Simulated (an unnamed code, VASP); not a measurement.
# Ta3Te4: VASP beside the unnamed code

```
CELL_PARAMETERS angstrom
-4.52853 4.52853 4.52853
4.52853 -4.52853 4.52853
4.52853 4.52853 -4.52853
ATOMIC_POSITIONS crystal
Te 0.16600 0.16600 0.16600
Te 0.83400 0.50000 0.00000
Te 0.50000 0.00000 0.33400
Te 0.00000 0.83400 0.50000
Te 0.33400 0.50000 0.00000
Te 0.66600 0.66600 0.66600
Te 0.00000 0.33400 0.50000
Te 0.50000 0.00000 0.83400
Ta 0.25000 0.62500 0.37500
Ta 0.37500 0.25000 0.62500
Ta 0.75000 0.87500 0.12500
Ta 0.12500 0.75000 0.87500
Ta 0.62500 0.37500 0.25000
Ta 0.87500 0.12500 0.75000
```

Alike in both runs: task single point; functional PBE; k mesh 5 × 5 × 5; no spin polarisation.

|  | VASP | unnamed code |
| --- | --- | --- |
| version | VASP 6.6.1 | unnamed code |
| potentials or method | VASP PAW PBE potentials, release 64 (Te, Ta_pv), cutoff 500 eV | PAW plane waves |
| occupations | fermi-dirac, width 0.1 eV | fermi-dirac |
| valence electrons in the cell | 114 | 206 |

|  | VASP | unnamed code | unnamed code less VASP |
| --- | --- | --- | --- |
| pressure (GPa) | -11.3 | -11.3 | +0.02 |
| rms of the force components (eV/Å) | 0.212 | 0.213 | +0.0012 |

Atom by atom the forces differ by 0.001 eV/Å (rms over components). VASP's potentials hold 114 valence electrons a cell and the unnamed code's 206, so a difference there can come from the potentials and not from the codes.

Neither program's run includes spin-orbit coupling.

How long it took:

- unnamed code: 6.8 min of wall time on 1 thread of an Arm Neoverse V1, started by `dft run input.yaml --threads 1 --pin off --max-ram 2560MiB --backend cpu --events-out ev --progress --plain --runs-dir out`.

Each time is that of a single run on a shared host, so it is rough. A time includes anything else that the run computed. The unnamed code was a development build. These times show the scale of the cost.
